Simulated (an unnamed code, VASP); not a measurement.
AlNi: VASP beside the unnamed code

File INCAR:

```
  ALGO = Fast
  EDIFF = 1E-6
  ENCUT = 520
  GGA = PE
  ISIF = 2
  ISMEAR = 0
  LASPH = True
  LCHARG = False
  LREAL = False
  LWAVE = False
  NBANDS = 28
  NELM = 80
  PREC = Accurate
  SIGMA = 0.15
```

The input KPOINTS:

```
k-points
0
Gamma
  15 15 5
```

File POSCAR:

```
AlNi
1.0
    0.0000000000     -2.8927237813      0.0000000000
    0.0000000000      0.0000000000     -2.8927237813
    8.9781713440      0.0000000000      0.0000000000
Al Ni
3 3
Direct
    1.0000000000      0.0000000000      0.7249392174
    1.0000000000      0.0000000000      0.0805488019
    1.0000000000      0.0000000000      0.4027440097
    0.5000000000      0.5000000000      0.8860368213
    0.5000000000      0.5000000000      0.2416464058
    0.5000000000      0.5000000000      0.5638416136
```

Input for the unnamed code:

```yaml
crystal:
  lattice:
    - [0.0, -2.8927237813, 0.0]
    - [0.0, 0.0, -2.8927237813]
    - [8.978171344, 0.0, 0.0]
  atoms:
    - { symbol: Al, position: [1.0, 0.0, 0.7249392174] }
    - { symbol: Al, position: [1.0, 0.0, 0.0805488019] }
    - { symbol: Al, position: [1.0, 0.0, 0.4027440097] }
    - { symbol: Ni, position: [0.5, 0.5, 0.8860368213] }
    - { symbol: Ni, position: [0.5, 0.5, 0.2416464058] }
    - { symbol: Ni, position: [0.5, 0.5, 0.5638416136] }
basis:
  ecutwfc: 520.0
kpoints:
  mp_grid: { grid: [15, 15, 5] }
hamiltonian:
  xc: pbe
  pseudopotentials: { kind: paw, paw: { folder: soft_1 } }
scf:
  occupations: { method: gaussian, width: 0.15 }
output:
  forces: true
  stress: true
  eigenvalues: true
```

Alike in both runs: task single point; functional PBE; k mesh 15 × 15 × 5; occupations gaussian, width 0.15 eV; no spin polarisation.

|  | VASP | unnamed code |
| --- | --- | --- |
| version | VASP 6.6.1 | unnamed code |
| potentials or method | VASP PAW PBE potentials, release 64 (Al, Ni) | scalar-relativistic, plane waves, PAW |
| plane-wave cutoff (eV) | 520 | 520 |
| valence electrons in the cell | 39 | 63 |

The unnamed code gave:

- gap on the k mesh at the Fermi level (eV): none
- pressure (GPa): -4.0
- traceless stress, the component that is largest in VASP (GPa): -1.01
- rms of the force components (eV/Å): 0.282

Task: What did VASP give for the same quantities?

Result: gap on the k mesh at the Fermi level (eV): none; pressure (GPa): -3.9; traceless stress, the component that is largest in VASP (GPa): -1.04; rms of the force components (eV/Å): 0.282.

Atom by atom the forces differ by 0.002 eV/Å (rms over components). A gap of «none» marks a metal or a gap that the smearing closes. VASP's potentials hold 39 valence electrons a cell and the unnamed code's 63, so a difference there can come from the potentials and not from the codes.

Time and hardware:

|  | VASP | unnamed code |
| --- | --- | --- |
| wall time | not given | 7.7 s |
| run on | 1 core | 4 threads |
| processor | Intel Xeon Platinum 8488C (Sapphire Rapids) | Intel Xeon Gold 6455B (Sapphire Rapids) |
| launch command | `mpirun -np 1 vasp_std > vasp.out` | `dft run input.yaml --threads 4 --pin off --max-ram 8192MiB --backend cpu --events-out ev --progress --plain --runs-dir out` |

Each run was timed once on a host shared with other jobs, which can slow it. A run may also have computed things that aren't shown. The unnamed code was a development build.
